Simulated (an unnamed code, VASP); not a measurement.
# Ca2Cd3FeP4 in VASP and in the unnamed code

```
Cd Fe Ca P
1.0
     4.27700    0.00000    0.00000
    -2.13850    3.70399    0.00000
     0.00000    0.00000   14.06200
Cd Fe Ca P
3 1 2 4
Direct
  0.33333 0.66667 0.31845
  0.33333 0.66667 0.81845
  0.66667 0.33333 0.18155
  0.66667 0.33333 0.68155
  0.00000 0.00000 0.00000
  0.00000 0.00000 0.50000
  0.33333 0.66667 0.12025
  0.33333 0.66667 0.62025
  0.66667 0.33333 0.37975
  0.66667 0.33333 0.87975
```

Alike in both runs: task single point; functional LDA; k mesh 4 × 4 × 1; occupations fermi-dirac, width 0.02 eV; collinear spin; Hubbard terms Fe d U = 5.3 eV.

|  | VASP | unnamed code |
| --- | --- | --- |
| version | VASP 6.6.1 | unnamed code |
| potentials or method | VASP PAW LDA potentials, release 64 (Cd_sv_GW, Fe_sv, Ca_sv, P) | PAW, plane waves, scalar-relativistic |
| plane-wave cutoff (eV) | 510 | 420 |
| valence electrons in the cell | 116 | 116 |

```tsv
	VASP	unnamed code	unnamed code less VASP
rms of the force components (eV/Å)	0.248	0.168	-0.0810
net moment per atom (μB)	0.40	0.40	0.000
size of the moment on the site where the two differ most (μB)	3.50	3.58	+0.072
```

LDA's correlation is that of Perdew and Zunger in VASP and of Perdew and Wang (1992) in the unnamed code. Site moments also hang on the region over which each program counts them. The programs project onto different local orbitals, so the same U acts differently, and such runs can settle in different states. Atom by atom the forces differ by 0.093 eV/Å (rms over components). The unnamed code's warnings: stability check not made.

The k mesh is coarse, so the values compare programs but aren't converged.

Cost of the runs:

|  | VASP | unnamed code |
| --- | --- | --- |
| wall time | not given | 62 s |
| run on | 1 core | 4 threads |
| processor | Intel Xeon 6975P-C (Granite Rapids) | Arm Neoverse V2 |
| launch command | `mpirun -np 1 vasp_std > vasp.out` | `dft run input.yaml --threads 4 --pin off --max-ram 9216MiB --backend cpu --events-out ev --progress --plain --runs-dir out` |

Each run was timed once on a host shared with other jobs, which can slow it. A time includes anything else that the run computed. The unnamed code was a development build.
